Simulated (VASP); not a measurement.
## Os: single point with LDA

Os:

```
Os
1.0
     2.71494    0.00000    0.00000
    -1.35747    2.35121    0.00000
     0.00000    0.00000    4.28943
Os
2
Direct
  0.33333 0.66667 0.25000
  0.66667 0.33333 0.75000
```

* Program: VASP 6.6.1
* Task: single point
* Functional: LDA
* Potentials or basis: VASP PAW LDA potentials, release 64 (Os)
* Cutoff: 600 eV
* k mesh: 9 × 9 × 5
* Occupations: fermi-dirac, width 0.1 eV
* Spin: no spin polarisation
* Dipole correction: no
* Further INCAR settings: ALGO = Normal; EDIFF = 1e-06; NBANDS = 15

* Pressure: 1.3 GPa
* Band gap on the k mesh: zero (bands 8 and 9 overlap by 3.97 eV)

Stress tensor (GPa, compression positive):
```
1.14 0.00 0.00
0.00 1.14 0.00
0.00 0.00 1.61
```

Levels at points of the mesh, in eV from the Fermi level:
| k point | band 6 | band 7 | band 8 | band 9 | band 10 | band 11 |
| --- | --- | --- | --- | --- | --- | --- |
| (0.00, 0.00, 0.00) | -2.47 | -2.47 | -1.78 | -1.78 | -0.02 | 1.57 |

It used 9.9 s of CPU time on 1 thread of Intel Xeon 8481C, on a shared host.

Caveat: spin-orbit coupling is left out, which moves the levels of the heavy elements.
